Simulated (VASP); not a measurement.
# Si2Sb5Se (P6/mmm) in VASP: single point with PBE

Aim: the single point of Si2Sb5Se with PBE.

Everything below comes from runs of VASP 6.6.1. Logs are shortened: lines on timing, memory, paths and dates and some standing lists are left out, and cuts for length are marked.

## 1. The cell of the first run

The structure is hexagonal, space group P6/mmm (No. 191). Conventional cell: a = 5.881 Å, b = 5.881 Å, c = 7.455 Å, α = 90.00°, β = 90.00°, γ = 120.00°. Si (site symmetry 6mm) has 1 Si at 2.36 Å and 1 Se at 2.55 Å and 6 Sb at 3.17 Å within 3.2 Å. Sb (site symmetry mmm) has 4 Sb at 2.94 Å and 4 Si at 3.17 Å within 3.9 Å. Sb (site symmetry -6m2) has 9 Sb at 3.40 to 4.10 Å and 3 Se at 3.40 Å and 6 Si at 4.24 Å within 4.5 Å. Se (site symmetry 6/mmm) has 2 Si at 2.55 Å and 6 Sb at 3.40 Å within 3.4 Å.

The cell was generated, and may not be a known phase.

## 2. Single point, PBE

Input file INCAR:

```
SYSTEM = Si2Sb5Se
PREC     = Accurate       ! precision mode
ENCUT    = 500            ! plane-wave cutoff, eV
EDIFF    = 1E-6           ! SCF threshold, eV
ISMEAR   = 0              ! smearing method
SIGMA    = 0.2            ! smearing width, eV
LREAL    = .FALSE.        ! projectors in reciprocal space
LASPH    = .TRUE.         ! aspherical terms in the spheres
NELM     = 120            ! most SCF steps
ALGO     = Normal         ! electronic algorithm
ISIF     = 2              ! what is computed and relaxed
LWAVE    = .FALSE.        ! write WAVECAR
LCHARG   = .FALSE.        ! write CHGCAR
GGA      = PE             ! functional
NBANDS   = 30             ! bands
GGA_COMPAT= .FALSE.
```

Input file KPOINTS:

```
regular mesh
0
G
  4 4 2
  0 0 0
```

Input file POSCAR:

```
Si2Sb5Se
1.0
    5.8812967892      0.0000000000      0.0000000000
   -2.9406483946      5.0933524266      0.0000000000
    0.0000000000      0.0000000000      7.4548903308
Si Sb Se
2 5 1
Direct
    0.0000000000      0.0000000000      0.1585317314
    0.0000000000      0.0000000000      0.8414682686
    0.5000000000      0.0000000000      0.0000000000
    0.0000000000      0.5000000000      0.0000000000
    0.5000000000      0.5000000000      0.0000000000
    0.3333333333      0.6666666667      0.5000000000
    0.6666666667      0.3333333333      0.5000000000
    0.0000000000      0.0000000000      0.5000000000
```

Potentials or basis: VASP PAW PBE potentials, release 64 (Si, Sb, Se).

On the command line:

```bash
cat potpaw_PBE.64/Si/POTCAR potpaw_PBE.64/Sb/POTCAR potpaw_PBE.64/Se/POTCAR > POTCAR
mpirun -np 1 vasp_std > vasp.out
```

OUTCAR:

```text
SYSTEM = Si2Sb5Se
   PREC = Accurate
   ENCUT = 500
   EDIFF = 1E-6
   ISMEAR = 0
   LREAL = .FALSE.
   LASPH = .TRUE.
   NELM = 120
   ISIF = 2
   GGA = PE

 ion  position               nearest neighbor table
   1  0.000  0.000  0.159-   2 2.36   8 2.55   5 3.17   4 3.17   4 3.17   5 3.17   3 3.17   3 3.17

   2  0.000  0.000  0.841-   1 2.36   8 2.55   5 3.17   4 3.17   4 3.17   5 3.17   3 3.17   3 3.17

   3  0.500  0.000  0.000-   4 2.94   5 2.94   5 2.94   4 2.94   1 3.17   1 3.17   2 3.17   2 3.17

   4  0.000  0.500  0.000-   3 2.94   3 2.94   5 2.94   5 2.94   1 3.17   2 3.17   1 3.17   2 3.17

   5  0.500  0.500  0.000-   3 2.94   3 2.94   4 2.94   4 2.94   1 3.17   2 3.17   1 3.17   2 3.17

   6  0.333  0.667  0.500-   7 3.40   7 3.40   7 3.40
   7  0.667  0.333  0.500-   6 3.40   6 3.40   6 3.40
   8  0.000  0.000  0.500-   1 2.55   2 2.55

  LATTYP: Found a hexagonal cell.
 ALAT       =     5.8812967892
 C/A-ratio  =     1.2675589412

  Lattice vectors:

 A1 = (   5.8812967892,   0.0000000000,   0.0000000000)
 A2 = (  -2.9406483946,   5.0933524266,   0.0000000000)
 A3 = (   0.0000000000,   0.0000000000,   7.4548903308)

Analysis of symmetry for initial positions (statically):
=====================================================================
 Subroutine PRICEL returns:
 Original cell was already a primitive cell.

 Routine SETGRP: Setting up the symmetry group for a
 hexagonal supercell.

 Subroutine GETGRP returns: Found 24 space group operations
 (whereof 24 operations were pure point group operations)
 out of a pool of 24 trial point group operations.

The static configuration has the point symmetry D_6h.

Analysis of symmetry for dynamics (positions and initial velocities):
=====================================================================
 Subroutine PRICEL returns:
 Original cell was already a primitive cell.

 Routine SETGRP: Setting up the symmetry group for a
 hexagonal supercell.

 Subroutine GETGRP returns: Found 24 space group operations
 (whereof 24 operations were pure point group operations)
 out of a pool of 24 trial point group operations.

The dynamic configuration has the point symmetry D_6h.

 Subroutine INISYM returns: Found 24 space group operations
 (whereof 24 operations are pure point group operations),
 and found     1 'primitive' translations

[... 90 lines left out ...]
   LREAL  =      F    real-space projection
   EDIFFG = 0.1E-04   stopping-criterion for IOM
   NSW    =      0    number of steps for IOM
   IBRION =     -1    ionic relax: 0-MD 1-quasi-New 2-CG
   NFREE  =      0    steps in history (QN), initial steepest desc. (CG)
   ISIF   =      2    stress and relaxation
   ISYM   =      2    0-nonsym 1-usesym 2-fastsym
   POTIM  = 0.5000    time-step for ionic-motion
   TEBEG  =    0.0;   TEEND  =   0.0 temperature during run
   PSTRESS=    0.0 pullay stress
   NELECT =      39.0000    total number of electrons
   NUPDOWN=      -1.0000    fix difference up-down
   EMIN   =  10.00;   EMAX   =-10.00  energy-range for DOS
   EFERMI =   0.00;   METHOD = LEGACY
   ISMEAR =     0;   SIGMA  =   0.20  broadening in eV -4-tet -1-fermi 0-gaus
   EFERMI_NEDOS =   21; number of points for ismear=-14 and -15
   IALGO  =     38    algorithm
   IMIX   =      4    mixing-type and parameters
     AMIX     =   0.40;   BMIX     =  1.00
     AMIX_MAG =   1.60;   BMIX_MAG =  1.00
  volume/ion in A,a.u.               =      27.91       188.38
  Fermi-wavevector in a.u.,A,eV,Ry     =   0.915076  1.729242 11.393022  0.837363
  Thomas-Fermi vector in A             =   2.039776
   LORBIT       =      0    0 simple, 1 ext, 2 COOP (PROOUT), +10 PAW based schemes
   GGA     = PE    functional components
   LHFCALC =     F    Hartree Fock is set to
   AEXX    =    0.0000 exact exchange contribution
   IVDW    =     0    specifies the selected vdW correction
   LEPSILON=     F    determine dielectric tensor
   LRPA    =     F    only Hartree local field effects (RPA)
 non-spin polarized calculation
 Gauss-broadening in eV      SIGMA  =   0.20
  energy-cutoff  :      500.00
  volume of cell :      223.32
 maximum number of plane-waves:      5704
 NGX is ok and might be reduce to    48

 number of electron      39.0000001 magnetization

 Free energy of the ion-electron system (eV)
  ---------------------------------------------------
  ext. energy  EPLUGINS =         0.00000000
  ---------------------------------------------------
  free energy    TOTEN  =       -30.35308548 eV

  energy without entropy =      -30.27009053  energy(sigma->0) =      -30.31158801

 E-fermi :   5.9109     XC(G=0):  -9.4699

 val. band max:        5.7520343243   @ k =   0.2500   0.2500   0.0000
 cond. band min:       5.9792913330   @ k =   0.2500   0.0000   0.5000
 fundamental gap:      0.2272570086
 Fermi energy:         5.9109031743

 k-point     1 :       0.0000    0.0000    0.0000
  band No.  band energies     occupation
      1      -7.3179      2.00000
      2      -6.3368      2.00000
      3      -3.3595      2.00000
      4      -1.4021      2.00000
      5      -1.3975      2.00000
      6      -1.3975      2.00000
[... 253 lines left out ...]
     29       9.6406      0.00000
     30       9.6678      0.00000

------------------------ aborting loop because EDIFF is reached ----------------------------------------

  FORCE on cell =-STRESS in cart. coord.  units (eV):
  Direction    XX          YY          ZZ          XY          YZ          ZX
  --------------------------------------------------------------------------------------
  -------------------------------------------------------------------------------------
  Total        0.0361364      0.0361364     -0.0444242      0.0000000      0.0000000      0.0000000
  in kB        0.2592608      0.2592608     -0.3187217      0.0000000      0.0000000      0.0000000
  external PRESSURE =       0.0665999 kB  Pullay stress =       0.0000000 kB

 VOLUME and BASIS-vectors are now :
 -----------------------------------------------------------------------------
  energy-cutoff  :      500.00
  volume of cell :      223.32
      direct lattice vectors                 reciprocal lattice vectors
     5.881296789  0.000000000  0.000000000     0.170030528  0.098167171  0.000000000
    -2.940648395  5.093352427  0.000000000     0.000000000  0.196334343  0.000000000
     0.000000000  0.000000000  7.454890331     0.000000000  0.000000000  0.134140136

 POSITION                                       TOTAL-FORCE (eV/Angst)
 -----------------------------------------------------------------------------------
      0.00000      0.00000      1.18184         0.000000      0.000000      0.015714
      0.00000      0.00000      6.27305        -0.000000     -0.000000     -0.015714
      2.94065      0.00000      0.00000         0.000000      0.000000      0.000000
     -1.47032      2.54668      0.00000         0.000000      0.000000      0.000000
      1.47032      2.54668      0.00000         0.000000      0.000000      0.000000
     -0.00000      3.39557      3.72745        -0.000000     -0.000000      0.000000
      2.94065      1.69778      3.72745         0.000000      0.000000      0.000000
      0.00000      0.00000      3.72745         0.000000      0.000000      0.000000
 -----------------------------------------------------------------------------------
    total drift:                                0.000000     -0.000000      0.000000

  FREE ENERGIE OF THE ION-ELECTRON SYSTEM (eV)
  ---------------------------------------------------
  free  energy   TOTEN  =       -30.3530854823 eV

  energy  without entropy=      -30.2700905305  energy(sigma->0) =      -30.31158801
```

It took 81 s on 1 thread of Intel Xeon 8481C, shared host; peak memory 0.36 GiB.

Results:

```yaml
Free_energy: -30.3531 eV
Pressure: 0.0 GPa
Largest_force: 0.016 eV/Å
Band_gap_on_the_k_mesh: zero (an odd number of electrons rules out a gap without spin polarisation)
```

Forces on the atoms (eV/Å):
```
Si   0.000  0.000  0.016
Si   0.000  0.000 -0.016
Sb   0.000  0.000  0.000
Sb   0.000  0.000  0.000
Sb   0.000  0.000  0.000
Sb   0.000  0.000  0.000
Sb   0.000  0.000  0.000
Se   0.000  0.000  0.000
```

Caveat: the k points lie up to 0.42 Å⁻¹ apart, too coarse for converged energies and pressures of a metal; spin-orbit coupling is left out, which moves the levels of the heavy elements; an odd number of electrons without spin polarisation forces a metal; a magnetic or distorted state may lie lower.

The gap in the log of VASP goes by the Fermi energy; the results here count the filled bands.